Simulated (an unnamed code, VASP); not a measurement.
## AlN in VASP and in the unnamed code

Contents of INCAR:

```
SYSTEM = AlN
  PREC = Accurate
  ENCUT = 600
  EDIFF = 1E-7
  ISMEAR = 0
  SIGMA = 0.02
  LREAL = .False.
  LASPH = .True.
  NELM = 120
  ALGO = Normal
  ISIF = 3
  LWAVE = .False.
  LCHARG = .False.
  GGA = CA
  IBRION = 2
  NSW = 100
  EDIFFG = -0.002
  GGA_COMPAT = .False.
  NELMIN = 4
```

KPOINTS

```
Automatic mesh
0
Gamma
  10 10 10
  0 0 0
```

Contents of POSCAR:

```
AlN
1.0
    0.0000000000      2.0045623817      2.0045623817
    2.0045623817      0.0000000000      2.0045623817
    2.0045623817      2.0045623817      0.0000000000
Al N
1 1
Direct
    0.5000000000      0.5000000000      0.5000000000
    0.0000000000      0.0000000000      0.0000000000
```

Input for the unnamed code:

```yaml
crystal:
  lattice:
    - [0.0, 2.0045623817, 2.0045623817]
    - [2.0045623817, 0.0, 2.0045623817]
    - [2.0045623817, 2.0045623817, 0.0]
  atoms:
    - { symbol: Al, position: [0.5, 0.5, 0.5] }
    - { symbol: "N", position: [0.0, 0.0, 0.0] }
basis:
  ecutwfc: 420
kpoints:
  mp_grid: { grid: [10, 10, 10] }
hamiltonian:
  xc: lda
  pseudopotentials: { kind: paw, paw: { folder: soft_1 } }
scf:
  occupations: { method: gaussian, width: 0.02 }
output:
  forces: true
  stress: true
  eigenvalues: true
relax:
  adjacent_minimum: "off"
  f_tol: 0.002
  max_steps: 80
  cell: { stress_tol: 0.02 }
```

Alike in both runs: task relaxation of cell and atoms; functional LDA; k mesh 10 × 10 × 10; occupations gaussian, width 0.02 eV; no spin polarisation.

|  | VASP | unnamed code |
| --- | --- | --- |
| version | VASP 6.6.1 | unnamed code |
| potentials or method | VASP PAW LDA potentials, release 64 (Al, N), cutoff 600 eV | scalar-relativistic, plane waves, PAW |
| valence electrons in the cell | 8 | 8 |

```csv
,VASP,unnamed code,unnamed code less VASP
"gap on the k mesh at the Fermi level, each at its own relaxed structure (eV)",4.68,4.71,+0.036
relaxed volume (Å³/atom),8.08,8.06,-0.020
relaxed cell length with the largest relative difference (Å),2.838,2.836,-0.0024
```

LDA's correlation is that of Perdew and Zunger in VASP and of Perdew and Wang (1992) in the unnamed code.

Run times:

- unnamed code: 1.3 s of wall time on 2 threads of an Intel Xeon 6975P-C (Granite Rapids), started by `dft run input.yaml --threads 2 --pin off --max-ram 6144MiB --backend cpu --events-out ev --progress --plain --runs-dir out`.

Each run was timed once on a host shared with other jobs, which can slow it. The unnamed code's time covers its whole relaxation, of 4 steps. The unnamed code was a development build.
